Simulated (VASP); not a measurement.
Here is a VASP 6.6.1 calculation.

Contents of INCAR:

```
SYSTEM = NiS2F
ALGO = Normal
DIPOL = 0.5 0.5 0.332
EDIFF = 1E-6
ENCUT = 520
GGA = PE
IDIPOL = 3
ISIF = 2
ISMEAR = 0
ISPIN = 2
IVDW = 12
LASPH = .True.
LCHARG = .False.
LDIPOL = .True.
LMAXMIX = 4
LORBIT = 11
LREAL = .False.
LWAVE = .False.
MAGMOM = 0 0 0 1
NBANDS = 26
NELM = 150
PREC = Accurate
SIGMA = 0.1
```

The input KPOINTS:

```
k-points
0
Gamma
  9 9 1
  0 0 0
```

File POSCAR:

```
NiS2F
1.0
    3.4866805295      0.0000000000      0.0000000000
   -1.7433402647      3.0195539134      0.0000000000
    0.0000000000      0.0000000000     17.6468138944
Ni S F
1 2 1
Direct
    0.0000000000      0.0000000000      0.2874970506
    0.3447542708      0.7900026249      0.3639773162
    0.3333333333      0.6666666667      0.2266698127
    0.3333333333      1.0000000000      0.4496623120
```

Potentials or basis: VASP PAW PBE potentials, release 64 (Ni, S, F).

Run with:

```sh
$ cat potpaw_PBE.64/Ni/POTCAR potpaw_PBE.64/S/POTCAR potpaw_PBE.64/F/POTCAR > POTCAR
$ mpirun -np 1 vasp_std > vasp.out
```

Q: Estimate the net moment.

A: 0.00 μB per cell.

Q: What does it give for the dispersion energy per atom?

A: -0.184 eV.

Forces on the atoms (eV/Å):
```
Ni  -0.259 -0.002 -0.336
S    0.033 -0.038 -0.044
S   -0.027 -0.024  0.352
F    0.253  0.065  0.028
```

Caveat: the moments typed at the start vanished in this run.

Cost: the PBE+D3(BJ) single point behind this (4 atoms in its input) took 5.8 min on one MPI rank of Intel Xeon 6975P-C (Granite Rapids). The host was shared, so the time is rough.
